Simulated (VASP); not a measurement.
# Lu (P6_3/mmc) in VASP: a series of runs

Runs on Lu. Level: PBEsol. Tasks: single point.

All numbers are computed with VASP 6.6.1; they aren't measurements. Logs are shortened: lines on timing, memory, paths and dates and some standing lists are left out, and cuts for length are marked.

## 1. The cell of the first run

Symmetry: P6_3/mmc, No. 194, hexagonal system. The conventional cell has a = 3.533 Å, b = 3.533 Å, c = 5.501 Å, α = 90.00°, β = 90.00°, γ = 120.00°. Lu (site symmetry -6m2) has 12 Lu at 3.42 to 3.53 Å within 4.5 Å.

## 2. Single point, PBEsol (29.74 Å³/atom)

File INCAR:

```
ALGO = Normal
EDIFF = 1E-6
ENCUT = 520
GGA = PS
ISIF = 2
ISMEAR = -1
LASPH = T
LCHARG = T
LELF = T
LREAL = F
LVHAR = T
LWAVE = F
NBANDS = 32
NELM = 80
PREC = Accurate
SIGMA = 0.1
```

File KPOINTS:

```
k-points
0
Gamma
  17 17 10
```

File POSCAR:

```
Lu
1.0
    3.5334077524      0.0000000000      0.0000000000
   -1.7667038762      3.0600208755      0.0000000000
    0.0000000000      0.0000000000      5.5011950868
Lu
2
Direct
    0.3333333333      0.6666666667      0.2500000000
    0.6666666667      0.3333333333      0.7500000000
```

Potentials or basis: VASP PAW PBE potentials, release 64 (Lu).

On the command line:

```
$ cat potpaw_PBE.64/Lu/POTCAR > POTCAR
$ mpirun -np 1 vasp_std > vasp.out
```

OUTCAR:

```text
EDIFF = 1E-6
   ENCUT = 520
   GGA = PS
   ISIF = 2
   ISMEAR = -1
   LASPH = T
   LREAL = F
   NELM = 80
   PREC = Accurate

 ion  position               nearest neighbor table
   1  0.333  0.667  0.250-   2 3.42   2 3.42   2 3.42   2 3.42   2 3.42   2 3.42
   2  0.667  0.333  0.750-   1 3.42   1 3.42   1 3.42   1 3.42   1 3.42   1 3.42

  LATTYP: Found a hexagonal cell.
 ALAT       =     3.5334077524
 C/A-ratio  =     1.5569092141

  Lattice vectors:

 A1 = (   3.5334077524,   0.0000000000,   0.0000000000)
 A2 = (  -1.7667038762,   3.0600208755,   0.0000000000)
 A3 = (   0.0000000000,   0.0000000000,   5.5011950868)

Analysis of symmetry for initial positions (statically):
=====================================================================
 Subroutine PRICEL returns:
 Original cell was already a primitive cell.

 Routine SETGRP: Setting up the symmetry group for a
 hexagonal supercell.

 Subroutine GETGRP returns: Found 24 space group operations
 (whereof 12 operations were pure point group operations)
 out of a pool of 24 trial point group operations.

The static configuration has the point symmetry D_3d.
 The point group associated with its full space group is D_6h.

Analysis of symmetry for dynamics (positions and initial velocities):
=====================================================================
 Subroutine PRICEL returns:
 Original cell was already a primitive cell.

 Routine SETGRP: Setting up the symmetry group for a
 hexagonal supercell.

 Subroutine GETGRP returns: Found 24 space group operations
 (whereof 12 operations were pure point group operations)
 out of a pool of 24 trial point group operations.

The dynamic configuration has the point symmetry D_3d.
 The point group associated with its full space group is D_6h.

 Subroutine INISYM returns: Found 24 space group operations
 (whereof 12 operations are pure point group operations),
 and found     1 'primitive' translations

----------------------------------------------------------------------------------------

                                     Primitive cell

  volume of cell :      59.4806

  direct lattice vectors                    reciprocal lattice vectors
     3.533407752  0.000000000  0.000000000     0.283012907  0.163397578  0.000000000
    -1.766703876  3.060020875  0.000000000     0.000000000  0.326795156  0.000000000
     0.000000000  0.000000000  5.501195087     0.000000000  0.000000000  0.181778683

  length of vectors
     3.533407752  3.533407752  5.501195087     0.326795156  0.326795156  0.181778683

  position of ions in fractional coordinates (direct lattice)
     0.333333333  0.666666667  0.250000000
     0.666666667  0.333333333  0.750000000

  ion indices of the primitive-cell ions
   primitive index   ion index
                 1           1
                 2           2

----------------------------------------------------------------------------------------

 KPOINTS: k-points

Automatic generation of k-mesh.
 Grid dimensions read from file:
 generate k-points for:   17   17   10

 Generating k-lattice:

  Cartesian coordinates                     Fractional coordinates (reciprocal lattice)
     0.016647818  0.009611622  0.000000000     0.058823529  0.000000000  0.000000000
     0.000000000  0.019223244  0.000000000     0.000000000  0.058823529  0.000000000
     0.000000000  0.000000000  0.018177868     0.000000000  0.000000000  0.100000000

  Length of vectors
     0.019223244  0.019223244  0.018177868

  Shift w.r.t. Gamma in fractional coordinates (k-lattice)
     0.000000000  0.000000000  0.000000000

 Subroutine IBZKPT returns following result:
 ===========================================

 Found    198 irreducible k-points:

 Following reciprocal coordinates:
            Coordinates               Weight
  0.000000  0.000000  0.000000      1.000000
  0.058824 -0.000000  0.000000      6.000000
  0.117647 -0.000000  0.000000      6.000000
  0.176471  0.000000  0.000000      6.000000
  0.235294 -0.000000  0.000000      6.000000
  0.294118 -0.000000  0.000000      6.000000
[... 16 lines left out ...]
  0.411765  0.117647  0.000000     12.000000
  0.176471  0.176471  0.000000      6.000000
 [... further k-points ...]
   k-points           NKPTS =    198   k-points in BZ     NKDIM =    198   number of bands    NBANDS=     32
   number of dos      NEDOS =    301   number of ions     NIONS =      2
   total plane-waves  NPLWV =  32928
   dimension x,y,z NGX =    28 NGY =   28 NGZ =   42
   dimension x,y,z NGXF=    56 NGYF=   56 NGZF=   84
   ions per type =               2
   NGX,Y,Z   is equivalent  to a cutoff of  13.17, 13.17, 12.69 a.u.
   NGXF,Y,Z  is equivalent  to a cutoff of  26.35, 26.35, 25.38 a.u.
 SYSTEM =  unknown system
   PREC   = accura    normal or accurate (medium, high low for compatibility)
   ISTART =      0    job   : 0-new  1-cont  2-samecut
   ICHARG =      2    charge: 1-file 2-atom 10-const
   ISPIN  =      1    spin polarized calculation?
   LNONCOLLINEAR =      F non collinear calculations
   LSORBIT =      F    spin-orbit coupling
   LASPH  =      T    aspherical Exc in radial PAW
   ENCUT  =  520.0 eV  38.22 Ry    6.18 a.u.   6.57  6.57 10.23*2*pi/ulx,y,z
   NELM   =     80;   NELMIN=  2; NELMDL= -5     # of ELM steps
   EDIFF  = 0.1E-05   stopping-criterion for ELM
   LREAL  =      F    real-space projection
   EDIFFG = 0.1E-04   stopping-criterion for IOM
   NSW    =      0    number of steps for IOM
   IBRION =     -1    ionic relax: 0-MD 1-quasi-New 2-CG
   NFREE  =      0    steps in history (QN), initial steepest desc. (CG)
   ISIF   =      2    stress and relaxation
   ISYM   =      2    0-nonsym 1-usesym 2-fastsym
   POTIM  = 0.5000    time-step for ionic-motion
   TEBEG  =    0.0;   TEEND  =   0.0 temperature during run
   PSTRESS=    0.0 pullay stress
   NELECT =      50.0000    total number of electrons
   NUPDOWN=      -1.0000    fix difference up-down
   EMIN   =  10.00;   EMAX   =-10.00  energy-range for DOS
   EFERMI =   0.00;   METHOD = LEGACY
   ISMEAR =    -1;   SIGMA  =   0.10  broadening in eV -4-tet -1-fermi 0-gaus
   EFERMI_NEDOS =   21; number of points for ismear=-14 and -15
   IALGO  =     38    algorithm
   IMIX   =      4    mixing-type and parameters
     AMIX     =   0.40;   BMIX     =  1.00
     AMIX_MAG =   1.60;   BMIX_MAG =  1.00
  volume/ion in A,a.u.               =      29.74       200.70
  Fermi-wavevector in a.u.,A,eV,Ry     =   1.545040  2.919703 32.479135  2.387149
  Thomas-Fermi vector in A             =   2.650475
   LORBIT       =      0    0 simple, 1 ext, 2 COOP (PROOUT), +10 PAW based schemes
   GGA     = PS    functional components
   LHFCALC =     F    Hartree Fock is set to
   AEXX    =    0.0000 exact exchange contribution
   IVDW    =     0    specifies the selected vdW correction
   LEPSILON=     F    determine dielectric tensor
   LRPA    =     F    only Hartree local field effects (RPA)
 non-spin polarized calculation
  energy-cutoff  :      520.00
  volume of cell :       59.48
 maximum number of plane-waves:      1641
 NGX is ok and might be reduce to    28

 number of electron      49.9999982 magnetization

 Free energy of the ion-electron system (eV)
  ---------------------------------------------------
  ext. energy  EPLUGINS =         0.00000000
  ---------------------------------------------------
  free energy    TOTEN  =        -9.91215452 eV

  energy without entropy =       -9.80272600  energy(sigma->0) =       -9.85744026

 E-fermi :   1.9938     XC(G=0): -10.6716

 val. band max:        1.9936988373   @ k =   0.1765   0.0588   0.1000
 cond. band min:       1.9987700810   @ k =   0.4118   0.1176   0.4000
 fundamental gap:      0.0050712437
 Fermi energy:         1.9937712600

 k-point     1 :       0.0000    0.0000    0.0000
  band No.  band energies     occupation
      1     -54.2299      2.00000
      2     -54.1969      2.00000
      3     -25.1498      2.00000
      4     -24.7480      2.00000
      5     -24.7480      2.00000
      6     -24.6668      2.00000
[... 24 lines left out ...]
     31       5.3420      0.00000
     32       5.3420      0.00000

 k-point     2 :       0.0588   -0.0000    0.0000
  band No.  band energies     occupation
      1     -54.2292      2.00000
      2     -54.1967      2.00000
      3     -25.1446      2.00000
      4     -24.7582      2.00000
      5     -24.7516      2.00000
      6     -24.6776      2.00000
[... 24 lines left out ...]
     31       5.2192      0.00000
     32       5.2566      0.00000

 k-point     3 :       0.1176   -0.0000    0.0000
  band No.  band energies     occupation
      1     -54.2270      2.00000
      2     -54.1961      2.00000
      3     -25.1293      2.00000
      4     -24.7872      2.00000
      5     -24.7617      2.00000
      6     -24.7082      2.00000
[... 24 lines left out ...]
     31       5.0582      0.00000
     32       5.1565      0.00000

 k-point     4 :       0.1765    0.0000    0.0000
  band No.  band energies     occupation
      1     -54.2238      2.00000
      2     -54.1952      2.00000
      3     -25.1051      2.00000
      4     -24.8314      2.00000
      5     -24.7766      2.00000
      6     -24.7538      2.00000
[... 24 lines left out ...]
     31       5.3934      0.00000
     32       5.5107      0.00000

 k-point     5 :       0.2353   -0.0000    0.0000
  band No.  band energies     occupation
      1     -54.2197      2.00000
      2     -54.1943      2.00000
      3     -25.0734      2.00000
      4     -24.8850      2.00000
      5     -24.8074      2.00000
      6     -24.7940      2.00000
[... 584 lines left out ...]
     31       6.8726      0.00000
     32       7.6082      0.00000

 k-point    22 :       0.3529    0.1176    0.0000
  band No.  band energies     occupation
      1     -54.2060      2.00000
      2     -54.1935      2.00000
      3     -25.0189      2.00000
      4     -24.9523      2.00000
      5     -24.9410      2.00000
      6     -24.8533      2.00000
[... 24 lines left out ...]
     31       7.3929      0.00000
     32       8.2200      0.00000

 k-point    23 :       0.4118    0.1176    0.0000
  band No.  band energies     occupation
      1     -54.2038      2.00000
      2     -54.1940      2.00000
      3     -25.0378      2.00000
      4     -24.9521      2.00000
      5     -24.9288      2.00000
      6     -24.8641      2.00000
[... 24 lines left out ...]
     31       7.7630      0.00000
     32       8.4564      0.00000

 k-point    24 :       0.1765    0.1765    0.0000
  band No.  band energies     occupation
      1     -54.2142      2.00000
      2     -54.1934      2.00000
      3     -25.0281      2.00000
      4     -24.9122      2.00000
      5     -24.9071      2.00000
      6     -24.7969      2.00000
[... 24 lines left out ...]
     31       6.1645      0.00000
     32       6.9811      0.00000

 [... further k-points ...]

------------------------ aborting loop because EDIFF is reached ----------------------------------------

  FORCE on cell =-STRESS in cart. coord.  units (eV):
  Direction    XX          YY          ZZ          XY          YZ          ZX
  --------------------------------------------------------------------------------------
  -------------------------------------------------------------------------------------
  Total       -1.2172239     -1.2172239     -1.1461510      0.0000000      0.0000000     -0.0000000
  in kB      -32.7873147    -32.7873147    -30.8728869      0.0000000      0.0000000     -0.0000000
  external PRESSURE =     -32.1491721 kB  Pullay stress =       0.0000000 kB

 VOLUME and BASIS-vectors are now :
 -----------------------------------------------------------------------------
  energy-cutoff  :      520.00
  volume of cell :       59.48
      direct lattice vectors                 reciprocal lattice vectors
     3.533407752  0.000000000  0.000000000     0.283012907  0.163397578  0.000000000
    -1.766703876  3.060020875  0.000000000     0.000000000  0.326795156  0.000000000
     0.000000000  0.000000000  5.501195087     0.000000000  0.000000000  0.181778683

 POSITION                                       TOTAL-FORCE (eV/Angst)
 -----------------------------------------------------------------------------------
     -0.00000      2.04001      1.37530         0.000000      0.000000      0.000000
      1.76670      1.02001      4.12590        -0.000000      0.000000      0.000000
 -----------------------------------------------------------------------------------
    total drift:                                0.000000     -0.000000      0.000000

  FREE ENERGIE OF THE ION-ELECTRON SYSTEM (eV)
  ---------------------------------------------------
  free  energy   TOTEN  =        -9.9121545166 eV

  energy  without entropy=       -9.8027259969  energy(sigma->0) =       -9.85744026
```

It took 7.8 min on 1 thread of Intel Xeon 8481C, shared host; peak memory 0.42 GiB.

Results:

| Item | Value |
| --- | --- |
| Free energy | -9.9122 eV |
| Pressure | -3.2 GPa |
| Band gap on the k mesh | zero (bands 25 and 26 overlap by 1.84 eV) |

Caveat: the cell stands under tension; the PAW data sets were made with another functional, which shifts forces and pressure a little; spin-orbit coupling is left out, which moves the levels of the heavy elements.

## 3. Single point, PBEsol (30.84 Å³/atom)

This run uses another cell than the first one, of 30.84 Å³/atom.

File INCAR:

```
ALGO     = Normal         # electronic algorithm
EDIFF    = 1E-7           # SCF threshold, eV
ENCUT    = 520            # plane-wave cutoff, eV
GGA      = PS             # functional
ISIF     = 2              # what is computed and relaxed
ISMEAR   = -1             # smearing method
LASPH    = T              # aspherical terms in the spheres
LCHARG   = T              # write CHGCAR
LELF     = T              # ELF
LREAL    = F              # projectors in reciprocal space
LVHAR    = T            
LWAVE    = F              # write WAVECAR
NBANDS   = 32             # bands
NELM     = 60             # most SCF steps
PREC     = Accurate       # precision mode
SIGMA    = 0.1            # smearing width, eV
```

KPOINTS is that of step 2.

File POSCAR:

```
Lu
1.0
    3.5765023380      0.0000000000      0.0000000000
   -1.7882511690      3.0973418814      0.0000000000
    0.0000000000      0.0000000000      5.5682894442
Lu
2
Direct
    0.3333333333      0.6666666667      0.2500000000
    0.6666666667      0.3333333333      0.7500000000
```

Potentials or basis: VASP PAW PBE potentials, release 64 (Lu).

On the command line:

```
$ cat potpaw_PBE.64/Lu/POTCAR > POTCAR
$ mpirun -np 1 vasp_std > vasp.out
```

Wall time 12 min (1 thread of Intel Xeon 8481C, shared host); peak memory 0.43 GiB.

The run converged. Its results:

| Item | Value |
| --- | --- |
| Free energy | -9.8600 eV |
| Pressure | -4.5 GPa |
| Band gap on the k mesh | zero (bands 25 and 26 overlap by 1.76 eV) |

Stress tensor (GPa, compression positive):
```
-4.59  0.00  0.00
 0.00 -4.59  0.00
 0.00  0.00 -4.34
```

Levels at points of the mesh, in eV from the Fermi level:
```csv
k point,band 21,band 22,band 23,band 24,band 25,band 26,band 27,band 28,band 29,band 30
"(0.00, 0.00, 0.00)",-4.97,-4.95,-4.95,-2.29,0.55,2.11,2.11,2.54,2.80,2.80
"(0.00, 0.00, 0.50)",-4.95,-4.95,-4.28,-4.28,1.20,1.20,2.01,2.01,2.01,2.01
```

Caveat: the cell stands under tension; the PAW data sets were made with another functional, which shifts forces and pressure a little; spin-orbit coupling is left out, which moves the levels of the heavy elements.
